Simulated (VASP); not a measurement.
Crystal: HoN.

```
Ho N
1.0
     0.00000    2.43700    2.43700
     2.43700    0.00000    2.43700
     2.43700    2.43700    0.00000
Ho N
1 1
Direct
  0.00000 0.00000 0.00000
  0.50000 0.50000 0.50000
```

Base run:

| Item | Value |
| --- | --- |
| Program | VASP 6.6.1 |
| Functional | LDA |
| Potentials or basis | VASP PAW PBE potentials, release 64 (Ho, N) |
| Cutoff | 600 eV |
| k mesh | 8 × 8 × 8 |
| Occupations | fermi-dirac, width 0.1 eV |
| Spin | collinear spin, ferromagnetic start |
| Starting moments | [0.75, 0.0] μB |
| Fixed moment | 0.75 μB |
| Hubbard terms | Ho f U = 5.4 eV |

Its results: pressure -8.0 GPa; site moments Ho +1.28; N -0.30 μB.

Problem. After a change of settings the same cell gave: pressure -3.8 GPa; site moments Ho +2.25; N -0.44 μB. Which change was it?
A. fixed moment from 0.75 μB to 1.51 μB; moments at the start from [0.75, 0.0] to [1.51, 0.0]
B. fixed moment from 0.75 μB to 5.28 μB; moments at the start from [0.75, 0.0] to [5.28, 0.0]
C. fixed moment from 0.75 μB to 3.77 μB; moments at the start from [0.75, 0.0] to [3.77, 0.0]
D. fixed moment from 0.75 μB to 2.26 μB; moments at the start from [0.75, 0.0] to [2.26, 0.0]

Solution. A.

Caveats: the magnetic or orbital state may not be the lowest; the cell stands under tension; the PAW data sets were made with another functional, which shifts forces and pressure a little; the total moment is fixed, so each spin has its own Fermi level and the state may be an excited one.

Cost: 6 timed runs behind this (LDA+U single point; inputs of 2 atoms) needed 1.7 to 5.9 min of wall time each (median 4 min), on one MPI rank of various AMD EPYC and Intel Xeon processors. Launch command: `mpirun -np 1 vasp_std > vasp.out`. The hosts were shared, so the times are rough.
